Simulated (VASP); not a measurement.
# TaBiO (Fmm2) in VASP: a series of runs

Runs on TaBiO. Level: PBE. Tasks: single point, relaxation of cell and atoms.

All numbers are computed with VASP 6.6.1; they aren't measurements. Logs are shortened: lines on timing, memory, paths and dates and some standing lists are left out, and cuts for length are marked.

### Step 1. The cell of the first run

It takes space group Fmm2 (No. 42, orthorhombic). The conventional cell has a = 3.261 Å, b = 5.644 Å, c = 14.821 Å, α = 90.00°, β = 90.00°, γ = 90.00°. Within 2.6 Å of Ta (site symmetry mm2) lie 2 O at 1.97 Å. Bi (site symmetry mm2) has 4 Ta at 3.01 to 3.79 Å and 6 Bi at 3.26 Å and 3 O at 3.63 to 4.11 Å within 4.2 Å. O (site symmetry mm2) has 2 Ta at 1.97 Å within 2.6 Å.

The cell was generated, and may not be a known phase.

### Step 2. Single point, PBE

Input file INCAR:

```
ALGO = Normal
EDIFF = 1E-6
ENCUT = 700
GGA = PE
GGA_COMPAT = F
ISIF = 2
ISMEAR = 0
LASPH = T
LCHARG = F
LREAL = F
LWAVE = F
NBANDS = 24
NELM = 120
PREC = Accurate
SIGMA = 0.15
```

Input file KPOINTS:

```
k-points
0
Gamma
  5 5 5
```

Input file POSCAR:

```
TaBiO
1.0
    0.0000000000      2.8219405507      7.4104654093
    1.6307477222      0.0000000000      7.4104654093
    1.6307477222      2.8219405507      0.0000000000
Ta Bi O
1 1 1
Direct
    0.3653862709      0.3653862709      0.6346137291
    0.6946831795      0.6946831795      0.3053168205
   -0.0600724303     -0.0600724303      1.0600724303
```

Potentials or basis: VASP PAW PBE potentials, release 64 (Ta_sv_GW, Bi_d, O).

The run is started by

```
> cat potpaw_PBE.64/Ta_sv_GW/POTCAR potpaw_PBE.64/Bi_d/POTCAR potpaw_PBE.64/O/POTCAR > POTCAR
> mpirun -np 1 vasp_std > vasp.out
```

OUTCAR:

```text
EDIFF = 1E-6
   ENCUT = 700
   GGA = PE
   ISIF = 2
   ISMEAR = 0
   LASPH = T
   LREAL = F
   NELM = 120
   PREC = Accurate

 ion  position               nearest neighbor table
   1  0.365  0.365  0.635-   3 1.97   3 1.97   2 3.01   2 3.01
   2  0.695  0.695  0.305-   1 3.01   1 3.01
   3  0.940  0.940  0.060-   1 1.97   1 1.97

  LATTYP: Found a face centered orthorhombic cell.
 ALAT       =     3.2614954444
 B/A-ratio  =     1.7304580667
 C/A-ratio  =     4.5442132516

  Lattice vectors:

 A1 = (   0.0000000000,   2.8219405507,   7.4104654093)
 A2 = (   1.6307477222,   0.0000000000,   7.4104654093)
 A3 = (   1.6307477222,   2.8219405507,   0.0000000000)

Analysis of symmetry for initial positions (statically):
=====================================================================
 Subroutine PRICEL returns:
 Original cell was already a primitive cell.

 Routine SETGRP: Setting up the symmetry group for a
 face centered orthorhombic supercell.

 Subroutine GETGRP returns: Found  4 space group operations
 (whereof  4 operations were pure point group operations)
 out of a pool of  8 trial point group operations.

The static configuration has the point symmetry C_2v.

Analysis of symmetry for dynamics (positions and initial velocities):
=====================================================================
 Subroutine PRICEL returns:
 Original cell was already a primitive cell.

 Routine SETGRP: Setting up the symmetry group for a
 face centered orthorhombic supercell.

 Subroutine GETGRP returns: Found  4 space group operations
 (whereof  4 operations were pure point group operations)
 out of a pool of  8 trial point group operations.

The dynamic configuration has the point symmetry C_2v.

 Subroutine INISYM returns: Found  4 space group operations
 (whereof  4 operations are pure point group operations),
 and found     1 'primitive' translations

----------------------------------------------------------------------------------------

                                     Primitive cell

  volume of cell :      68.2040

  direct lattice vectors                    reciprocal lattice vectors
     0.000000000  2.821940551  7.410465409    -0.306607818  0.177183038  0.067472145
     1.630747722  0.000000000  7.410465409     0.306607818 -0.177183038  0.067472145
     1.630747722  2.821940551  0.000000000     0.306607818  0.177183038 -0.067472145

  length of vectors
     7.929586752  7.587775413  3.259246325     0.360492265  0.360492265  0.360492265

  position of ions in fractional coordinates (direct lattice)
     0.365386271  0.365386271  0.634613729
     0.694683179  0.694683179  0.305316821
     0.939927570  0.939927570  0.060072430

  ion indices of the primitive-cell ions
   primitive index   ion index
                 1           1
                 2           2
                 3           3

----------------------------------------------------------------------------------------

 KPOINTS: k-points

Automatic generation of k-mesh.
 Grid dimensions read from file:
 generate k-points for:    5    5    5

 Generating k-lattice:

  Cartesian coordinates                     Fractional coordinates (reciprocal lattice)
    -0.061321564  0.035436608  0.013494429     0.200000000 -0.000000000  0.000000000
     0.061321564 -0.035436608  0.013494429    -0.000000000  0.200000000  0.000000000
     0.061321564  0.035436608 -0.013494429     0.000000000  0.000000000  0.200000000

  Length of vectors
     0.072098453  0.072098453  0.072098453

  Shift w.r.t. Gamma in fractional coordinates (k-lattice)
     0.000000000  0.000000000  0.000000000

 Subroutine IBZKPT returns following result:
 ===========================================

 Found     27 irreducible k-points:

 Following reciprocal coordinates:
            Coordinates               Weight
  0.000000  0.000000  0.000000      1.000000
  0.200000  0.000000  0.000000      8.000000
  0.400000  0.000000 -0.000000      8.000000
  0.200000  0.200000  0.000000      2.000000
  0.400000  0.200000  0.000000      8.000000
 -0.400000  0.200000  0.000000      8.000000
[... 16 lines left out ...]
 -0.400000  0.000000  0.400000      4.000000
 -0.400000  0.200000  0.400000      4.000000
 [... further k-points ...]
   k-points           NKPTS =     27   k-points in BZ     NKDIM =     27   number of bands    NBANDS=     24
   number of dos      NEDOS =    301   number of ions     NIONS =      3
   total plane-waves  NPLWV = 137200
   dimension x,y,z NGX =    70 NGY =   70 NGZ =   28
   dimension x,y,z NGXF=   140 NGYF=  140 NGZF=   56
   ions per type =               1   1   1
   NGX,Y,Z   is equivalent  to a cutoff of  14.68, 15.34, 14.28 a.u.
   NGXF,Y,Z  is equivalent  to a cutoff of  29.35, 30.67, 28.56 a.u.
 SYSTEM =  unknown system
   PREC   = accura    normal or accurate (medium, high low for compatibility)
   ISTART =      0    job   : 0-new  1-cont  2-samecut
   ICHARG =      2    charge: 1-file 2-atom 10-const
   ISPIN  =      1    spin polarized calculation?
   LNONCOLLINEAR =      F non collinear calculations
   LSORBIT =      F    spin-orbit coupling
   LASPH  =      T    aspherical Exc in radial PAW
   ENCUT  =  700.0 eV  51.45 Ry    7.17 a.u.  17.11 16.37  7.03*2*pi/ulx,y,z
   NELM   =    120;   NELMIN=  2; NELMDL= -5     # of ELM steps
   EDIFF  = 0.1E-05   stopping-criterion for ELM
   LREAL  =      F    real-space projection
   EDIFFG = 0.1E-04   stopping-criterion for IOM
   NSW    =      0    number of steps for IOM
   IBRION =     -1    ionic relax: 0-MD 1-quasi-New 2-CG
   NFREE  =      0    steps in history (QN), initial steepest desc. (CG)
   ISIF   =      2    stress and relaxation
   ISYM   =      2    0-nonsym 1-usesym 2-fastsym
   POTIM  = 0.5000    time-step for ionic-motion
   TEBEG  =    0.0;   TEEND  =   0.0 temperature during run
   PSTRESS=    0.0 pullay stress
   NELECT =      34.0000    total number of electrons
   NUPDOWN=      -1.0000    fix difference up-down
   EMIN   =  10.00;   EMAX   =-10.00  energy-range for DOS
   EFERMI =   0.00;   METHOD = LEGACY
   ISMEAR =     0;   SIGMA  =   0.15  broadening in eV -4-tet -1-fermi 0-gaus
   EFERMI_NEDOS =   21; number of points for ismear=-14 and -15
   IALGO  =     38    algorithm
   IMIX   =      4    mixing-type and parameters
     AMIX     =   0.40;   BMIX     =  1.00
     AMIX_MAG =   1.60;   BMIX_MAG =  1.00
  volume/ion in A,a.u.               =      22.73       153.42
  Fermi-wavevector in a.u.,A,eV,Ry     =   1.298069  2.452995 22.925586  1.684983
  Thomas-Fermi vector in A             =   2.429421
   LORBIT       =      0    0 simple, 1 ext, 2 COOP (PROOUT), +10 PAW based schemes
   GGA     = PE    functional components
   LHFCALC =     F    Hartree Fock is set to
   AEXX    =    0.0000 exact exchange contribution
   IVDW    =     0    specifies the selected vdW correction
   LEPSILON=     F    determine dielectric tensor
   LRPA    =     F    only Hartree local field effects (RPA)
 non-spin polarized calculation
 Gauss-broadening in eV      SIGMA  =   0.15
  energy-cutoff  :      700.00
  volume of cell :       68.20
 maximum number of plane-waves:      2884
 NGX is ok and might be reduce to    70
   NGX = 35   NGY = 33   NGZ = 15

 number of electron      33.9999999 magnetization

 Free energy of the ion-electron system (eV)
  ---------------------------------------------------
  ext. energy  EPLUGINS =         0.00000000
  ---------------------------------------------------
  free energy    TOTEN  =       -25.40137824 eV

  energy without entropy =      -25.38186596  energy(sigma->0) =      -25.39162210

 E-fermi :   6.5467     XC(G=0):  -9.9873

 val. band max:        6.4845991648   @ k =   0.4000  -0.4000   0.2000
 cond. band min:       6.6104049193   @ k =   0.4000  -0.2000   0.2000
 fundamental gap:      0.1258057545
 Fermi energy:         6.5467303601

 k-point     1 :       0.0000    0.0000    0.0000
  band No.  band energies     occupation
      1     -62.6473      2.00000
      2     -29.1835      2.00000
      3     -29.0068      2.00000
      4     -28.7692      2.00000
      5     -16.4306      2.00000
      6     -16.4249      2.00000
[... 16 lines left out ...]
     23      14.0992      0.00000
     24      14.4626      0.00000

 k-point     2 :       0.2000    0.0000    0.0000
  band No.  band energies     occupation
      1     -62.6407      2.00000
      2     -29.1945      2.00000
      3     -29.1147      2.00000
      4     -28.8105      2.00000
      5     -16.4561      2.00000
      6     -16.3344      2.00000
[... 16 lines left out ...]
     23      12.0185      0.00000
     24      14.7123      0.00000

 k-point     3 :       0.4000    0.0000   -0.0000
  band No.  band energies     occupation
      1     -62.6301      2.00000
      2     -29.3970      2.00000
      3     -29.1027      2.00000
      4     -28.8686      2.00000
      5     -16.5107      2.00000
      6     -16.2432      2.00000
[... 16 lines left out ...]
     23      11.9166      0.00000
     24      12.8375      0.00000

 k-point     4 :       0.2000    0.2000    0.0000
  band No.  band energies     occupation
      1     -62.6473      2.00000
      2     -29.1835      2.00000
      3     -29.0068      2.00000
      4     -28.7692      2.00000
      5     -16.4305      2.00000
      6     -16.4249      2.00000
[... 16 lines left out ...]
     23      13.2835      0.00000
     24      14.1263      0.00000

 k-point     5 :       0.4000    0.2000    0.0000
  band No.  band energies     occupation
      1     -62.6407      2.00000
      2     -29.1945      2.00000
      3     -29.1147      2.00000
      4     -28.8105      2.00000
      5     -16.4561      2.00000
      6     -16.3344      2.00000
[... 16 lines left out ...]
     23      12.0955      0.00000
     24      13.5659      0.00000

 k-point     6 :      -0.4000    0.2000    0.0000
  band No.  band energies     occupation
      1     -62.6301      2.00000
      2     -29.3970      2.00000
      3     -29.1027      2.00000
      4     -28.8686      2.00000
      5     -16.5107      2.00000
      6     -16.2432      2.00000
[... 16 lines left out ...]
     23      11.6697      0.00000
     24      13.1952      0.00000
[... 379 lines left out ...]
 k-point    21 :       0.4000   -0.2000    0.2000
  band No.  band energies     occupation
      1     -62.6272      2.00000
      2     -29.3987      2.00000
      3     -29.0950      2.00000
      4     -28.9333      2.00000
      5     -16.4161      2.00000
      6     -16.2402      2.00000
[... 16 lines left out ...]
     23      11.8414      0.00000
     24      13.2670      0.00000

 k-point    22 :       0.4000    0.0000    0.4000
  band No.  band energies     occupation
      1     -62.6322      2.00000
      2     -29.1408      2.00000
      3     -29.0750      2.00000
      4     -29.0495      2.00000
      5     -16.4851      2.00000
      6     -16.2551      2.00000
[... 16 lines left out ...]
     23      12.0454      0.00000
     24      12.8814      0.00000

 k-point    23 :      -0.4000    0.0000    0.4000
  band No.  band energies     occupation
      1     -62.6285      2.00000
      2     -29.2189      2.00000
      3     -29.1053      2.00000
      4     -29.0410      2.00000
      5     -16.3969      2.00000
      6     -16.2514      2.00000
[... 16 lines left out ...]
     23      11.8647      0.00000
     24      13.3358      0.00000

 k-point    24 :      -0.4000    0.2000    0.4000
  band No.  band energies     occupation
      1     -62.6322      2.00000
      2     -29.1408      2.00000
      3     -29.0750      2.00000
      4     -29.0495      2.00000
      5     -16.4851      2.00000
      6     -16.2550      2.00000
[... 16 lines left out ...]
     23      12.0797      0.00000
     24      12.7833      0.00000

 [... further k-points ...]
[... 5 lines left out ...]
  --------------------------------------------------------------------------------------
  -------------------------------------------------------------------------------------
  Total        0.0441330     -0.0504391      0.0044817      0.0000000      0.0000000      0.0000000
  in kB        1.0367259     -1.1848622      0.1052793      0.0000000      0.0000000      0.0000000
  external PRESSURE =      -0.0142857 kB  Pullay stress =       0.0000000 kB

 VOLUME and BASIS-vectors are now :
 -----------------------------------------------------------------------------
  energy-cutoff  :      700.00
  volume of cell :       68.20
      direct lattice vectors                 reciprocal lattice vectors
     0.000000000  2.821940551  7.410465409    -0.306607818  0.177183038  0.067472145
     1.630747722  0.000000000  7.410465409     0.306607818 -0.177183038  0.067472145
     1.630747722  2.821940551  0.000000000     0.306607818  0.177183038 -0.067472145

 POSITION                                       TOTAL-FORCE (eV/Angst)
 -----------------------------------------------------------------------------------
      1.63075      2.82194      5.41536         0.000000      0.000000     -0.036424
      1.63075      2.82194     10.29585         0.000000      0.000000      0.005387
      1.63075      2.82194     13.93060         0.000000      0.000000      0.031037
 -----------------------------------------------------------------------------------
    total drift:                               -0.000004     -0.000004     -0.000045

  FREE ENERGIE OF THE ION-ELECTRON SYSTEM (eV)
  ---------------------------------------------------
  free  energy   TOTEN  =       -25.4013782367 eV

  energy  without entropy=      -25.3818659627  energy(sigma->0) =      -25.39162210
```

It took 1.9 min on 1 thread of AMD EPYC 9R45 (Zen 5), shared host; peak memory 0.39 GiB.

What came out:

| Item | Value |
| --- | --- |
| Free energy | -25.4014 eV |
| Pressure | 0.0 GPa |
| Largest force | 0.036 eV/Å |
| Band gap on the k mesh | zero (bands 17 and 18 overlap by 0.88 eV) |

Forces in eV/Å, atoms in the order of the input:
```
Ta   0.000  0.000 -0.036
Bi   0.000  0.000  0.005
O    0.000  0.000  0.031
```

Caveat: the k points lie up to 0.45 Å⁻¹ apart, too coarse for converged energies and pressures of a metal; spin-orbit coupling is left out, which moves the levels of the heavy elements.

[end of part 1 of 2]

The gap in the log of VASP goes by the Fermi energy; the results here count the filled bands.